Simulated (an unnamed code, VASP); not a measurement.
**Two plane-wave programs on BN**

```xyz
2
Lattice="0.0000 1.9139 1.6268 1.9139 0.0000 1.6268 1.9139 1.9139 0.0000" Properties=species:S:1:pos:R:3 pbc="T T T"
B     0.0000    0.0000    0.0000
N     2.8709    2.8709    2.4403
```

Alike in both runs: task single point; functional r2SCAN; k mesh 12 × 12 × 12; occupations gaussian, width 0.05 eV; no spin polarisation.

```csv
,VASP,unnamed code
version,VASP 6.6.1,unnamed code
potentials or method,"VASP PAW PBE potentials, release 64 (B_h, N_h)","scalar-relativistic, plane waves, PAW"
plane-wave cutoff (eV),1460,500
valence electrons in the cell,8,8
```

```csv
,VASP,unnamed code,unnamed code less VASP
gap on the k mesh at the Fermi level (eV),2.59,2.60,+0.010
least direct gap on the mesh (eV),8.16,8.18,+0.020
pressure (GPa),-6.1,-5.7,+0.39
"traceless stress, the component that is largest in VASP (GPa)",54.59,54.44,-0.149
```

VASP's potentials were made for PBE, not for r2SCAN.

Cost of the runs:

|  | VASP | unnamed code |
| --- | --- | --- |
| wall time | not given | 8.2 s |
| run on | 1 core | 1 thread |
| processor | Intel Xeon Platinum 8375C (Ice Lake) | Intel Xeon at 2.5 GHz (Skylake/Cascade Lake) |
| launch command | `mpirun -np 1 vasp_std > vasp.out` | `dft run input.yaml --threads 1 --pin off --max-ram 2560MiB --backend cpu --events-out ev --progress --plain --runs-dir out` |

Each run was timed once on a host shared with other jobs, which can slow it. A run may also have computed things that aren't shown. The unnamed code was a development build. These times show the scale of the cost.
